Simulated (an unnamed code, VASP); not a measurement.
One calculation of Sc, two programs

```xyz
2
Lattice="3.3090 0.0000 0.0000 -1.6545 2.8657 0.0000 0.0000 0.0000 5.2733" Properties=species:S:1:pos:R:3 pbc="T T T"
Sc    0.0000    1.9105    1.3183
Sc    1.6545    0.9552    3.9550
```

Alike in both runs: task relaxation of cell and atoms; functional LDA; k mesh 16 × 16 × 10; occupations fermi-dirac, width 0.1 eV; no spin polarisation.

```csv
,VASP,unnamed code
version,VASP 6.6.1,unnamed code
potentials or method,"VASP PAW LDA potentials, release 64 (Sc_sv)","PAW with the unnamed code's default frozen-core files, scalar-relativistic"
plane-wave cutoff (eV),600,420
valence electrons in the cell,22,22
```

|  | VASP | unnamed code | unnamed code less VASP |
| --- | --- | --- | --- |
| relaxed volume (Å³/atom) | 22.64 | 22.59 | -0.046 |
| relaxed length of the cell vector where the two differ most in proportion (Å) | 3.230 | 3.227 | -0.0030 |

LDA's correlation is that of Perdew and Zunger in VASP and of Perdew and Wang (1992) in the unnamed code.

Cost of the runs:

|  | VASP | unnamed code |
| --- | --- | --- |
| wall time | not given | 21 s |
| run on | 1 core | 1 thread |
| processor | Intel Xeon 8481C | Intel Xeon 6975P-C (Granite Rapids) |
| launch command | `mpirun -np 1 vasp_std > vasp.out` | `dft run input.yaml --threads 1 --pin off --max-ram 3072MiB --backend cpu --events-out ev --progress --plain --runs-dir out` |

Each time is that of a single run on a host shared with other jobs, which can slow it. The unnamed code's time covers its whole relaxation, of 5 steps. The unnamed code was a development build.
